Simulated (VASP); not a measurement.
GaN: single point with PBE+D3(BJ)

The system is GaN, a slab with vacuum.

```
Ga N
1.0
     3.14889    0.00000    0.00000
    -1.57444    2.72702    0.00000
     0.00000    0.00000   18.20000
Ga N
1 1
Direct
  0.33333 0.66667 0.39444
  0.66667 0.33333 0.39366
```

```json
{"Program": "VASP 6.6.1", "Task": "single point", "Functional": "PBE", "Dispersion": "D3(BJ)", "Potentials or basis": "VASP PAW PBE potentials, release 64 (Ga_d, N)", "Cutoff": "520 eV", "k mesh": "12 × 12 × 1", "Occupations": "gaussian, width 0.04 eV", "Spin": "no spin polarisation", "Dipole correction": "yes", "Further INCAR settings": "ALGO = Normal; EDIFF = 1e-06; NBANDS = 16; NELMDL = -8"}
```

| Quantity | Value |
| --- | --- |
| Largest force | 0.044 eV/Å |
| Band gap on the k mesh | 2.49 eV (least direct gap 2.65 eV) |
| Dispersion energy per atom | -0.092 eV |

Forces in eV/Å, atoms in the order of the input:
```
Ga   0.000  0.000 -0.044
N    0.000  0.000  0.044
```

Levels at points of the mesh, in eV from the valence-band top:
```csv
k point,band 5,band 6,band 7,band 8,band 9,band 10,band 11,band 12,band 13,band 14
"(0.00, 0.00, 0.00)",-12.98,-12.34,-2.76,-0.16,-0.16,2.49,4.79,5.14,5.86,6.37
"(0.50, 0.00, 0.00)",-12.93,-11.15,-6.21,-2.09,-0.36,4.88,5.66,8.49,9.41,9.68
```

Run time: 90 s on 1 thread of Intel Xeon 8481C, on a shared host, peak memory 0.28 GiB.
